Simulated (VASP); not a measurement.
# CsRe3 (P4/mmm) in VASP: notebook

Runs on CsRe3. Level: PBE. Tasks: single point, relaxation of cell and atoms.

All numbers are computed with VASP 6.6.1; they aren't measurements. Logs are shortened: lines on timing, memory, paths and dates and some standing lists are left out, and cuts for length are marked.

### 1 The cell of the first run

It takes space group P4/mmm (No. 123, tetragonal). The conventional cell has a = 4.406 Å, b = 4.406 Å, c = 4.360 Å, α = 90.00°, β = 90.00°, γ = 90.00°. Cs (site symmetry 4/mmm) has 12 Re at 3.10 to 3.12 Å within 4.1 Å. Re (site symmetry mmm) has 4 Cs at 3.10 Å and 8 Re at 3.10 to 3.12 Å within 4.1 Å. Re (site symmetry 4/mmm) has 8 Re at 3.10 Å and 4 Cs at 3.12 Å within 4.1 Å.

### 2 Single point, PBE

File INCAR:

```
PREC = Accurate ; ENCUT = 520
EDIFF = 1E-7 ; ISMEAR = 0
SIGMA = 0.1 ; LREAL = F
LASPH = T ; NELM = 100
ALGO = Normal ; ISIF = 2
LWAVE = F ; LCHARG = F
GGA = PE ; NBANDS = 23
```

File KPOINTS:

```
regular mesh
0
Gamma
  4 4 4
```

File POSCAR:

```
CsRe3
1.0
    4.4056835171      0.0000000000      0.0000000000
    0.0000000000      4.4056835171      0.0000000000
    0.0000000000      0.0000000000      4.3603992397
Cs Re
1 3
Direct
    0.0000000000      0.0000000000      0.0000000000
    0.0000000000      0.5000000000      0.5000000000
    0.5000000000      0.0000000000      0.5000000000
    0.5000000000      0.5000000000      0.0000000000
```

Potentials or basis: VASP PAW PBE potentials, release 64 (Cs_sv, Re).

The run is started by

```
$ cat potpaw_PBE.64/Cs_sv/POTCAR potpaw_PBE.64/Re/POTCAR > POTCAR
$ mpirun -np 1 vasp_std > vasp.out
```

OUTCAR:

```text
PREC = Accurate
   ENCUT = 520
   EDIFF = 1E-7
   ISMEAR = 0
   LREAL = F
   LASPH = T
   NELM = 100
   ISIF = 2
   GGA = PE

 ion  position               nearest neighbor table
   1  0.000  0.000  0.000-   2 3.10   3 3.10   2 3.10   3 3.10   2 3.10   2 3.10   3 3.10   3 3.10
                             4 3.12   4 3.12   4 3.12   4 3.12
   2  0.000  0.500  0.500-   1 3.10   4 3.10   1 3.10   4 3.10   1 3.10   1 3.10   4 3.10   4 3.10
                             3 3.12   3 3.12   3 3.12   3 3.12
   3  0.500  0.000  0.500-   1 3.10   4 3.10   1 3.10   4 3.10   4 3.10   4 3.10   1 3.10   1 3.10
                             2 3.12   2 3.12   2 3.12   2 3.12
   4  0.500  0.500  0.000-   2 3.10   3 3.10   2 3.10   3 3.10   3 3.10   3 3.10   2 3.10   2 3.10
                             1 3.12   1 3.12   1 3.12   1 3.12

  LATTYP: Found a simple tetragonal cell.
 ALAT       =     4.4056835171
 C/A-ratio  =     0.9897213957

  Lattice vectors:

 A1 = (   4.4056835171,   0.0000000000,   0.0000000000)
 A2 = (   0.0000000000,   4.4056835171,   0.0000000000)
 A3 = (   0.0000000000,   0.0000000000,   4.3603992397)

Analysis of symmetry for initial positions (statically):
=====================================================================
 Subroutine PRICEL returns:
 Original cell was already a primitive cell.

 Routine SETGRP: Setting up the symmetry group for a
 simple tetragonal supercell.

 Subroutine GETGRP returns: Found 16 space group operations
 (whereof 16 operations were pure point group operations)
 out of a pool of 16 trial point group operations.

The static configuration has the point symmetry D_4h.

Analysis of symmetry for dynamics (positions and initial velocities):
=====================================================================
 Subroutine PRICEL returns:
 Original cell was already a primitive cell.

 Routine SETGRP: Setting up the symmetry group for a
 simple tetragonal supercell.

 Subroutine GETGRP returns: Found 16 space group operations
 (whereof 16 operations were pure point group operations)
 out of a pool of 16 trial point group operations.

The dynamic configuration has the point symmetry D_4h.

 Subroutine INISYM returns: Found 16 space group operations
 (whereof 16 operations are pure point group operations),
 and found     1 'primitive' translations

----------------------------------------------------------------------------------------

                                     Primitive cell

  volume of cell :      84.6356

  direct lattice vectors                    reciprocal lattice vectors
     4.405683517  0.000000000  0.000000000     0.226979536  0.000000000  0.000000000
     0.000000000  4.405683517  0.000000000     0.000000000  0.226979536  0.000000000
     0.000000000  0.000000000  4.360399240     0.000000000  0.000000000  0.229336798

  length of vectors
     4.405683517  4.405683517  4.360399240     0.226979536  0.226979536  0.229336798

  position of ions in fractional coordinates (direct lattice)
     0.000000000  0.000000000  0.000000000
     0.000000000  0.500000000  0.500000000
     0.500000000  0.000000000  0.500000000
     0.500000000  0.500000000  0.000000000

  ion indices of the primitive-cell ions
   primitive index   ion index
                 1           1
                 2           2
                 3           3
                 4           4

----------------------------------------------------------------------------------------

 KPOINTS: regular mesh

Automatic generation of k-mesh.
 Grid dimensions read from file:
 generate k-points for:    4    4    4

 Generating k-lattice:

  Cartesian coordinates                     Fractional coordinates (reciprocal lattice)
     0.056744884  0.000000000  0.000000000     0.250000000  0.000000000  0.000000000
     0.000000000  0.056744884  0.000000000     0.000000000  0.250000000  0.000000000
     0.000000000  0.000000000  0.057334200     0.000000000  0.000000000  0.250000000

  Length of vectors
     0.056744884  0.056744884  0.057334200

  Shift w.r.t. Gamma in fractional coordinates (k-lattice)
     0.000000000  0.000000000  0.000000000

 Subroutine IBZKPT returns following result:
 ===========================================

 Found     18 irreducible k-points:

 Following reciprocal coordinates:
            Coordinates               Weight
  0.000000  0.000000  0.000000      1.000000
  0.250000  0.000000  0.000000      4.000000
  0.500000  0.000000  0.000000      2.000000
  0.250000  0.250000  0.000000      4.000000
  0.500000  0.250000  0.000000      4.000000
  0.500000  0.500000  0.000000      1.000000
[... 10 lines left out ...]
  0.500000  0.250000  0.500000      4.000000
  0.500000  0.500000  0.500000      1.000000
   k-points           NKPTS =     18   k-points in BZ     NKDIM =     18   number of bands    NBANDS=     23
   number of dos      NEDOS =    301   number of ions     NIONS =      4
   total plane-waves  NPLWV =  41472
   dimension x,y,z NGX =    36 NGY =   36 NGZ =   32
   dimension x,y,z NGXF=    72 NGYF=   72 NGZF=   64
   ions per type =               1   3
   NGX,Y,Z   is equivalent  to a cutoff of  13.58, 13.58, 12.20 a.u.
   NGXF,Y,Z  is equivalent  to a cutoff of  27.17, 27.17, 24.40 a.u.
 SYSTEM =  unknown system
   PREC   = accura    normal or accurate (medium, high low for compatibility)
   ISTART =      0    job   : 0-new  1-cont  2-samecut
   ICHARG =      2    charge: 1-file 2-atom 10-const
   ISPIN  =      1    spin polarized calculation?
   LNONCOLLINEAR =      F non collinear calculations
   LSORBIT =      F    spin-orbit coupling
   LASPH  =      T    aspherical Exc in radial PAW
   ENCUT  =  520.0 eV  38.22 Ry    6.18 a.u.   8.19  8.19  8.11*2*pi/ulx,y,z
   NELM   =    100;   NELMIN=  2; NELMDL= -5     # of ELM steps
   EDIFF  = 0.1E-06   stopping-criterion for ELM
   LREAL  =      F    real-space projection
   EDIFFG = 0.1E-05   stopping-criterion for IOM
   NSW    =      0    number of steps for IOM
   IBRION =     -1    ionic relax: 0-MD 1-quasi-New 2-CG
   NFREE  =      0    steps in history (QN), initial steepest desc. (CG)
   ISIF   =      2    stress and relaxation
   ISYM   =      2    0-nonsym 1-usesym 2-fastsym
   POTIM  = 0.5000    time-step for ionic-motion
   TEBEG  =    0.0;   TEEND  =   0.0 temperature during run
   PSTRESS=    0.0 pullay stress
   NELECT =      30.0000    total number of electrons
   NUPDOWN=      -1.0000    fix difference up-down
   EMIN   =  10.00;   EMAX   =-10.00  energy-range for DOS
   EFERMI =   0.00;   METHOD = LEGACY
   ISMEAR =     0;   SIGMA  =   0.10  broadening in eV -4-tet -1-fermi 0-gaus
   EFERMI_NEDOS =   21; number of points for ismear=-14 and -15
   IALGO  =     38    algorithm
   IMIX   =      4    mixing-type and parameters
     AMIX     =   0.40;   BMIX     =  1.00
     AMIX_MAG =   1.60;   BMIX_MAG =  1.00
  volume/ion in A,a.u.               =      21.16       142.79
  Fermi-wavevector in a.u.,A,eV,Ry     =   1.158593  2.189424 18.263619  1.342338
  Thomas-Fermi vector in A             =   2.295194
   LORBIT       =      0    0 simple, 1 ext, 2 COOP (PROOUT), +10 PAW based schemes
   GGA     = PE    functional components
   LHFCALC =     F    Hartree Fock is set to
   AEXX    =    0.0000 exact exchange contribution
   IVDW    =     0    specifies the selected vdW correction
   LEPSILON=     F    determine dielectric tensor
   LRPA    =     F    only Hartree local field effects (RPA)
 non-spin polarized calculation
 Gauss-broadening in eV      SIGMA  =   0.10
  energy-cutoff  :      520.00
  volume of cell :       84.64
 maximum number of plane-waves:      2296
 NGX is ok and might be reduce to    36

 number of electron      30.0000003 magnetization

 Free energy of the ion-electron system (eV)
  ---------------------------------------------------
  ext. energy  EPLUGINS =         0.00000000
  ---------------------------------------------------
  free energy    TOTEN  =       -26.37138707 eV

  energy without entropy =      -26.31187048  energy(sigma->0) =      -26.34162878

 E-fermi :   5.2142     XC(G=0): -11.8504

 val. band max:        5.2089874836   @ k =   0.5000   0.2500   0.2500
 cond. band min:       5.2269302884   @ k =   0.2500   0.2500   0.5000
 fundamental gap:      0.0179428048
 Fermi energy:         5.2141704152

 k-point     1 :       0.0000    0.0000    0.0000
  band No.  band energies     occupation
      1     -16.5421      2.00000
      2      -3.4868      2.00000
      3      -3.4868      2.00000
      4      -3.4624      2.00000
      5      -1.0606      2.00000
      6       1.1620      2.00000
[... 15 lines left out ...]
     22       9.1317      0.00000
     23       9.2568      0.00000

 k-point     2 :       0.2500    0.0000    0.0000
  band No.  band energies     occupation
      1     -16.4910      2.00000
      2      -4.3937      2.00000
      3      -3.6207      2.00000
      4      -3.6015      2.00000
      5      -0.1377      2.00000
      6       1.7565      2.00000
[... 15 lines left out ...]
     22       9.7970      0.00000
     23       9.9225      0.00000

 k-point     3 :       0.5000    0.0000    0.0000
  band No.  band energies     occupation
      1     -16.4386      2.00000
      2      -5.0123      2.00000
      3      -3.7429      2.00000
      4      -3.7282      2.00000
      5       1.0957      2.00000
      6       2.2600      2.00000
[... 15 lines left out ...]
     22       9.0356      0.00000
     23       9.0974      0.00000

 k-point     4 :       0.2500    0.2500    0.0000
  band No.  band energies     occupation
      1     -16.4524      2.00000
      2      -4.4594      2.00000
      3      -4.1013      2.00000
      4      -3.7130      2.00000
      5       0.4978      2.00000
      6       1.9744      2.00000
[... 15 lines left out ...]
     22       8.7712      0.00000
     23      10.1774      0.00000

 k-point     5 :       0.5000    0.2500    0.0000
  band No.  band energies     occupation
      1     -16.4131      2.00000
      2      -4.7952      2.00000
      3      -4.1840      2.00000
      4      -3.8170      2.00000
      5       1.4123      2.00000
      6       2.6787      2.00000
[... 15 lines left out ...]
     22       8.6986      0.00000
     23       9.9500      0.00000

 k-point     6 :       0.5000    0.5000    0.0000
  band No.  band energies     occupation
      1     -16.3872      2.00000
      2      -4.5522      2.00000
      3      -4.5522      2.00000
      4      -3.9016      2.00000
      5       1.6313      2.00000
      6       2.5987      2.00000
[... 15 lines left out ...]
     22       8.8272      0.00000
     23       8.8273      0.00000

 k-point     7 :       0.0000    0.0000    0.2500
  band No.  band energies     occupation
      1     -16.4874      2.00000
      2      -4.4004      2.00000
      3      -3.6267      2.00000
      4      -3.6267      2.00000
      5      -0.1355      2.00000
      6       1.7552      2.00000
[... 197 lines left out ...]
     22       8.7336      0.00000
     23      10.0295      0.00000

 k-point    15 :       0.5000    0.0000    0.5000
  band No.  band energies     occupation
      1     -16.3840      2.00000
      2      -4.5687      2.00000
      3      -4.5259      2.00000
      4      -3.9145      2.00000
      5       1.6672      2.00000
      6       2.5500      2.00000
[... 15 lines left out ...]
     22       8.9130      0.00000
     23       8.9340      0.00000

 k-point    16 :       0.2500    0.2500    0.5000
  band No.  band energies     occupation
      1     -16.3968      2.00000
      2      -4.5886      2.00000
      3      -4.2318      2.00000
      4      -3.8941      2.00000
      5       1.3447      2.00000
      6       1.8988      2.00000
[... 15 lines left out ...]
     22       9.2392      0.00000
     23      10.0051      0.00000

 k-point    17 :       0.5000    0.2500    0.5000
  band No.  band energies     occupation
      1     -16.3856      2.00000
      2      -4.3249      2.00000
      3      -4.2858      2.00000
      4      -3.9580      2.00000
      5       1.0318      2.00000
      6       1.4817      2.00000
[... 15 lines left out ...]
     22       8.9735      0.00000
     23       8.9825      0.00000

 k-point    18 :       0.5000    0.5000    0.5000
  band No.  band energies     occupation
      1     -16.3872      2.00000
      2      -4.0346      2.00000
      3      -3.9998      2.00000
      4      -3.9998      2.00000
      5       0.6648      2.00000
      6       0.6648      2.00000
[... 15 lines left out ...]
     22       9.5189      0.00000
     23       9.5751      0.00000

------------------------ aborting loop because EDIFF is reached ----------------------------------------

  FORCE on cell =-STRESS in cart. coord.  units (eV):
  Direction    XX          YY          ZZ          XY          YZ          ZX
  --------------------------------------------------------------------------------------
  -------------------------------------------------------------------------------------
  Total       -8.9039272     -8.9039272     -9.4955900      0.0000000      0.0000000      0.0000000
  in kB     -168.5541046   -168.5541046   -179.7544656      0.0000000      0.0000000      0.0000000
  external PRESSURE =    -172.2875583 kB  Pullay stress =       0.0000000 kB

 VOLUME and BASIS-vectors are now :
 -----------------------------------------------------------------------------
  energy-cutoff  :      520.00
  volume of cell :       84.64
      direct lattice vectors                 reciprocal lattice vectors
     4.405683517  0.000000000  0.000000000     0.226979536  0.000000000  0.000000000
     0.000000000  4.405683517  0.000000000     0.000000000  0.226979536  0.000000000
     0.000000000  0.000000000  4.360399240     0.000000000  0.000000000  0.229336798

 POSITION                                       TOTAL-FORCE (eV/Angst)
 -----------------------------------------------------------------------------------
      0.00000      0.00000      0.00000         0.000000      0.000000      0.000000
      0.00000      2.20284      2.18020         0.000000      0.000000      0.000000
      2.20284      0.00000      2.18020         0.000000      0.000000      0.000000
      2.20284      2.20284      0.00000         0.000000      0.000000      0.000000
 -----------------------------------------------------------------------------------
    total drift:                                0.000000      0.000000      0.000000

  FREE ENERGIE OF THE ION-ELECTRON SYSTEM (eV)
  ---------------------------------------------------
  free  energy   TOTEN  =       -26.3713870749 eV

  energy  without entropy=      -26.3118704819  energy(sigma->0) =      -26.34162878
```

It used 76 s of CPU time on 1 thread of Intel Xeon 8259CL, on a shared host.

What came out:

| Quantity | Value |
| --- | --- |
| Free energy | -26.3714 eV |
| Pressure | -17.2 GPa |
| Band gap on the k mesh | zero (bands 15 and 16 overlap by 1.25 eV) |

Stress tensor (GPa, compression positive):
```
-16.86   0.00   0.00
  0.00 -16.86   0.00
  0.00   0.00 -17.98
```

Caveat: the k points lie up to 0.36 Å⁻¹ apart, too coarse for converged energies and pressures of a metal; spin-orbit coupling is left out, which moves the levels of the heavy elements.

### 3 Relaxation of cell and atoms, PBE

File INCAR:

```
SYSTEM = CsRe3
  PREC = Accurate
  ENCUT = 600
  EDIFF = 1E-6
  ISMEAR = 0
  SIGMA = 0.1
  LREAL = .False.
  LASPH = .True.
  NELM = 100
  ALGO = Normal
  ISIF = 3
  LWAVE = .False.
  LCHARG = .False.
  GGA = PE
  IBRION = 2
  NSW = 90
  EDIFFG = -0.04
```

File KPOINTS:

```
Automatic mesh
0
Gamma
  4 4 4
  0 0 0
```

POSCAR is that of step 2.

Potentials or basis: VASP PAW PBE potentials, release 64 (Cs_sv, Re).

The run is started by

```
$ cat potpaw_PBE.64/Cs_sv/POTCAR potpaw_PBE.64/Re/POTCAR > POTCAR
$ mpirun -np 1 vasp_std > vasp.out
```

Run time: 23 min. Hardware: 1 thread of Intel Xeon 8259CL, shared host; peak memory 0.24 GiB.

The run converged. Its results:

```yaml
Free_energy: -28.9383 eV
Relaxed_volume: 18.06 Å³/atom
Relaxed_cell: a = 4.891 Å, b = 4.891 Å, c = 3.019 Å, α = 90.00°, β = 90.00°, γ = 90.00°
Space_group_after_relaxing_to_0.1_Å: P4/mmm (No. 123)
Energy_gained_by_relaxing: 641.2 meV/atom
Ionic_steps: 23
Pressure_after_relaxing: 0.1 GPa
Band_gap_on_the_k_mesh: zero (bands 15 and 16 overlap by 0.95 eV)
```

Stress tensor (GPa, compression positive):
```
 0.19  0.00  0.00
 0.00  0.19  0.00
 0.00  0.00 -0.08
```

The path:
| step | energy change (eV) | largest force (eV/Å) | pressure (GPa) | volume (Å³) |
| --- | --- | --- | --- | --- |
| 1 | 0.0000 | 0.0000 | -17.17 | 84.64 |
| 2 | 0.8394 | 0.0000 | 51.90 | 59.78 |
| 3 | -0.8069 | 0.0000 | -1.19 | 72.63 |
| 4 | -0.8087 | 0.0000 | -0.34 | 72.25 |
| 5 | -0.8089 | 0.0000 | 0.22 | 72.02 |
| 6 | -0.8105 | 0.0000 | 0.24 | 72.02 |
| 7 | -0.8185 | 0.0000 | 0.34 | 72.01 |
| 8 | -0.8476 | 0.0000 | 0.81 | 71.97 |
| 9 | -0.9568 | 0.0000 | 2.32 | 71.77 |
| 10 | -1.4505 | 0.0000 | 5.67 | 70.82 |
| 11 | -2.2073 | 0.0000 | 19.25 | 66.64 |
| 12 | -2.3844 | 0.0000 | 12.69 | 67.94 |
| 13 | -2.3683 | 0.0000 | 14.38 | 67.58 |
| 14 | -2.3510 | 0.0000 | 15.20 | 67.39 |
| 15 | -2.3766 | 0.0000 | 14.13 | 67.67 |
| 16 | -2.4431 | 0.0000 | 11.05 | 68.51 |
| 17 | -2.5307 | 0.0000 | 5.48 | 70.23 |
| 18 | -2.5454 | 0.0000 | -3.63 | 73.74 |
| 19 | -2.5633 | 0.0000 | -0.15 | 72.27 |
| 20 | -2.5634 | 0.0000 | 0.07 | 72.17 |
| 21 | -2.5636 | 0.0000 | 0.09 | 72.18 |
| 22 | -2.5641 | 0.0000 | 0.09 | 72.19 |
| 23 | -2.5647 | 0.0000 | 0.10 | 72.22 |

Final structure:
```
CELL_PARAMETERS angstrom
4.89134 0.00000 0.00000
0.00000 4.89134 0.00000
0.00000 0.00000 3.01859
ATOMIC_POSITIONS crystal
Cs 0.00000 0.00000 0.00000
Re 0.00000 0.50000 0.50000
Re 0.50000 0.00000 0.50000
Re 0.50000 0.50000 0.00000
```

Levels at points of the mesh, in eV from the Fermi level:
```csv
k point,band 13,band 14,band 15,band 16,band 17,band 18
"(0.00, 0.00, 0.00)",-0.42,-0.42,-0.24,-0.18,0.55,1.20
"(0.50, 0.00, 0.00)",-1.54,-0.83,-0.71,-0.12,-0.06,0.80
"(0.50, 0.50, 0.00)",-0.46,0.01,0.01,0.13,0.20,0.20
"(0.00, 0.00, 0.50)",-1.45,-0.58,0.71,0.71,0.80,0.86
"(0.50, 0.00, 0.50)",-1.31,-0.59,0.05,0.41,0.72,0.92
"(0.50, 0.50, 0.50)",0.14,0.52,0.52,0.95,2.36,2.52
```

Caveat: the k points lie up to 0.52 Å⁻¹ apart in the final cell, too coarse for converged energies and pressures of a metal; a cell axis changed by over 15 % at a fixed basis, so the end point is rough; spin-orbit coupling is left out, which moves the levels of the heavy elements.

The gap in the log of VASP goes by the Fermi energy; the results here count the filled bands.